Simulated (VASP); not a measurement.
# Sr2SeS (R-3m) in VASP: notebook, part 2 of 2

VASP 6.6.1. Earlier steps stand in the parts before.

## 6. Single point, LDA

This run uses another cell than the first one, of 27.17 Å³/atom.

Input file INCAR:

```
SYSTEM = Sr2SeS
ALGO     = Normal         ! electronic algorithm
EDIFF    = 1E-7           ! SCF threshold, eV
ENCUT    = 520            ! plane-wave cutoff, eV
ISIF     = 2              ! what is computed and relaxed
ISMEAR   = 0              ! smearing method
LASPH    = .TRUE.         ! aspherical terms in the spheres
LCHARG   = .FALSE.        ! write CHGCAR
LREAL    = .FALSE.        ! projectors in reciprocal space
LWAVE    = .FALSE.        ! write WAVECAR
NBANDS   = 24             ! bands
NELM     = 100            ! most SCF steps
PREC     = Accurate       ! precision mode
SIGMA    = 0.01           ! smearing width, eV
```

Input file KPOINTS:

```
k-points
0
G
  6 6 6
  0 0 0
```

Input file POSCAR:

```
Sr2SeS
1.0
    2.1250984769      1.2269278035      6.9476004328
   -2.1250984769      1.2269278035      6.9476004328
    0.0000000000     -2.4538507296      6.9476012942
Sr Se S
2 1 1
Direct
    0.2471626411      0.2471626411      0.2471626411
    0.7528373589      0.7528373589      0.7528373589
    0.0000000000      0.0000000000      0.0000000000
    0.5000000000      0.5000000000      0.5000000000
```

Potentials or basis: VASP PAW LDA potentials, release 64 (Sr_sv, Se, S).

Run with:

```sh
cat potpaw_LDA.64/Sr_sv/POTCAR potpaw_LDA.64/Se/POTCAR potpaw_LDA.64/S/POTCAR > POTCAR
mpirun -np 1 vasp_std > vasp.out
```

OUTCAR:

```text
SYSTEM = Sr2SeS
   EDIFF = 1E-7
   ENCUT = 520
   ISIF = 2
   ISMEAR = 0
   LASPH = .TRUE.
   LREAL = .FALSE.
   NELM = 100
   PREC = Accurate

 ion  position               nearest neighbor table
   1  0.247  0.247  0.247-   4 2.97   4 2.97   4 2.97   3 3.04   3 3.04   3 3.04   2 4.16   2 4.16
                             2 4.16   2 4.35   2 4.35   2 4.35
   2  0.753  0.753  0.753-   4 2.97   4 2.97   4 2.97   3 3.04   3 3.04   3 3.04   1 4.16   1 4.16
                             1 4.16   1 4.35   1 4.35   1 4.35
   3  0.000  0.000  0.000-   2 3.04   2 3.04   1 3.04   1 3.04   2 3.04   1 3.04
[... 851 lines left out ...]
  --------------------------------------------------------------------------------------
  -------------------------------------------------------------------------------------
  Total        0.1705308      0.1705308      0.1684705      0.0000000     -0.0000000      0.0000000
  in kB        2.5137947      2.5137947      2.4834238      0.0000000     -0.0000000      0.0000000
  external PRESSURE =       2.5036711 kB  Pullay stress =       0.0000000 kB

 VOLUME and BASIS-vectors are now :
 -----------------------------------------------------------------------------
  energy-cutoff  :      520.00
  volume of cell :      108.69
      direct lattice vectors                 reciprocal lattice vectors
     2.125098477  1.226927803  6.947600433     0.235283214  0.135840838  0.047978162
    -2.125098477  1.226927803  6.947600433    -0.235283214  0.135840838  0.047978162
     0.000000000 -2.453850730  6.947601294     0.000000000 -0.271681643  0.047978257

 POSITION                                       TOTAL-FORCE (eV/Angst)
 -----------------------------------------------------------------------------------
      0.00000      0.00000      5.15156         0.000000     -0.000000     -0.005880
      0.00000      0.00000     15.69124         0.000000      0.000000      0.005880
      0.00000      0.00000      0.00000         0.000000     -0.000000      0.000000
      0.00000      0.00000     10.42140        -0.000000     -0.000000     -0.000000
 -----------------------------------------------------------------------------------
    total drift:                               -0.000000     -0.000000      0.000000

  FREE ENERGIE OF THE ION-ELECTRON SYSTEM (eV)
  ---------------------------------------------------
  free  energy   TOTEN  =       -21.3386260236 eV

  energy  without entropy=      -21.3386260236  energy(sigma->0) =      -21.33862602
```

OSZICAR:

```text
N       E                     dE             d eps       ncg     rms          rms(c)
DAV:   1     0.169311048382E+03    0.16931E+03   -0.14787E+04  1536   0.119E+03
DAV:   2    -0.879070122440E+01   -0.17810E+03   -0.16706E+03  1912   0.258E+02
DAV:   3    -0.214609862686E+02   -0.12670E+02   -0.12578E+02  2440   0.574E+01
DAV:   4    -0.220478173539E+02   -0.58683E+00   -0.58590E+00  2312   0.103E+01
DAV:   5    -0.220580163718E+02   -0.10199E-01   -0.10199E-01  2200   0.128E+00    0.260E+01
DAV:   6    -0.213983873279E+02    0.65963E+00   -0.13049E+00  1944   0.451E+00    0.177E+01
DAV:   7    -0.213773188737E+02    0.21068E-01   -0.85889E-01  2232   0.436E+00    0.146E+00
DAV:   8    -0.213378390797E+02    0.39480E-01   -0.21248E-01  2064   0.181E+00    0.647E-01
DAV:   9    -0.213386003433E+02   -0.76126E-03   -0.91103E-03  2128   0.476E-01    0.167E-01
DAV:  10    -0.213386210851E+02   -0.20742E-04   -0.53010E-04  2000   0.102E-01    0.943E-02
DAV:  11    -0.213386210409E+02    0.44256E-07   -0.12810E-04  2320   0.467E-02    0.527E-02
DAV:  12    -0.213386269635E+02   -0.59227E-05   -0.25239E-05  1960   0.211E-02    0.277E-02
DAV:  13    -0.213386264625E+02    0.50107E-06   -0.40981E-06  2016   0.917E-03    0.109E-02
DAV:  14    -0.213386259893E+02    0.47317E-06   -0.23163E-06  1728   0.625E-03    0.116E-03
DAV:  15    -0.213386260236E+02   -0.34353E-07   -0.25366E-07  1728   0.239E-03
   1 F= -.21338626E+02 E0= -.21338626E+02  d E =-.551981E-28
```

stdout:

```text
POSCAR found type information on POSCAR SrSeS
 POSCAR found :  3 types and       4 ions
 scaLAPACK will be used
 LDA part: xc-table for (Slater(with rela. corr.)+CA(PZ))
 , standard interpolation
 POSCAR, INCAR and KPOINTS ok, starting setup
 FFT: planning ... GRIDC
 FFT: planning ... GRID_SOFT
 FFT: planning ... GRID
 WAVECAR not read
 entering main loop
```

It took 2.9 min on 1 thread of Intel Xeon Platinum 8259CL at 2.50GHz (Skylake/Cascade Lake), shared host; peak memory 0.34 GiB.

What came out:

| Property | Result |
| --- | --- |
| Free energy | -21.3386 eV |
| Pressure | 0.3 GPa |
| Largest force | 0.006 eV/Å |
| Band gap on the k mesh | 1.92 eV (least direct gap 2.46 eV) |

Forces in eV/Å, atoms in the order of the input:
```
Sr   0.000  0.000 -0.006
Sr   0.000  0.000  0.006
Se   0.000  0.000  0.000
S    0.000  0.000  0.000
```

Levels at points of the mesh, in eV from the valence-band top:
| k point | band 14 | band 15 | band 16 | band 17 | band 18 | band 19 |
| --- | --- | --- | --- | --- | --- | --- |
| (0.00, 0.00, 0.00) | -0.08 | 0.00 | 0.00 | 3.27 | 3.92 | 3.92 |
| (0.50, 0.00, 0.00) | -1.24 | -1.20 | -0.77 | 3.32 | 3.56 | 6.07 |
| (0.50, 0.50, 0.00) | -1.32 | -0.61 | -0.55 | 1.92 | 4.92 | 5.72 |
| (0.50, 0.50, 0.50) | -1.06 | -0.51 | -0.51 | 3.93 | 3.94 | 4.75 |

A k mesh can miss the band edges.

## 7. Summary

| cell | gap on the mesh (eV) | pressure (GPa) | largest force (eV/Å) |
| --- | --- | --- | --- |
| a = 6.524 Å, angles 33.8°, 4 atoms, atomic positions A | 0.61 | 41.0 | 0.02 |
| a = 6.663 Å, angles 33.6°, 4 atoms, atomic positions B | 0.87 | 30.8 | 0.01 |
| a = 6.824 Å, angles 33.6°, 4 atoms, atomic positions C | 1.16 | 20.6 | 0.01 |
| a = 7.035 Å, angles 33.5°, 4 atoms, atomic positions D | 1.50 | 10.4 | 0.01 |
| a = 7.368 Å, angles 33.5°, 4 atoms, atomic positions E | 1.92 | 0.3 | 0.01 |

Alike in all rows: task single point; level LDA; potentials or basis VASP PAW LDA potentials, release 64 (Sr_sv, Se, S); no spin polarisation; k mesh 6 × 6 × 6; cutoff (eV) 520; smearing gaussian 0.01 eV.

Caveats: the cell stands under pressure (at least some runs); semilocal functionals underestimate gaps, and a narrow one can read as zero (at least some runs).

Absolute energies hang on the potentials; compare differences alone.
